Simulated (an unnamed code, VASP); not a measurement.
**Two plane-wave programs on TaSi3**

```
CELL_PARAMETERS angstrom
0.00000 4.17995 4.17995
4.17995 0.00000 4.17995
4.17995 4.17995 0.00000
ATOMIC_POSITIONS crystal
Ta 0.50000 0.50000 0.50000
Ta 0.75000 0.75000 0.75000
Si 0.20609 0.79391 0.79391
Si 0.79391 0.20609 0.20609
Si 0.79391 0.79391 0.20609
Si 0.20609 0.20609 0.79391
Si 0.20609 0.79391 0.20609
Si 0.79391 0.20609 0.79391
```

Alike in both runs: functional PBE; k mesh 8 × 8 × 8; occupations gaussian, width 0.1 eV; no spin polarisation.

The unnamed code relaxed the structure, and its values are those at the end. VASP's run is a single point on that final structure, the one shown.

|  | VASP | unnamed code |
| --- | --- | --- |
| version | VASP 6.6.1 | unnamed code |
| potentials or method | VASP PAW PBE potentials, release 64 (Ta_pv, Si) | scalar-relativistic, plane waves, PAW |
| plane-wave cutoff (eV) | 500 | 420 |
| valence electrons in the cell | 46 | 50 |

```csv
,VASP,unnamed code,unnamed code less VASP
gap on the k mesh at the Fermi level (eV),none,none,-
pressure (GPa),0.0,0.0,+0.01
rms of the force components (eV/Å),0.014,0.002,-0.0113
```

A gap of «none» marks a metal or a gap that the smearing closes. The functional is the same, so the differences come from potentials, cutoffs and numerics. VASP's potentials hold 46 valence electrons a cell and the unnamed code's 50, so a difference there can come from the potentials and not from the codes.

Neither program's run includes spin-orbit coupling.

Run times:

- unnamed code: 23 s of wall time on 1 thread of an Intel Xeon 6975P-C (Granite Rapids), started by `dft run input.yaml --threads 1 --pin off --max-ram 2560MiB --backend cpu --events-out ev --progress --plain --runs-dir out`.

Each time is that of a single run on a host shared with other jobs, which can slow it. The unnamed code's time covers its whole relaxation, of 3 steps. The unnamed code was a development build.
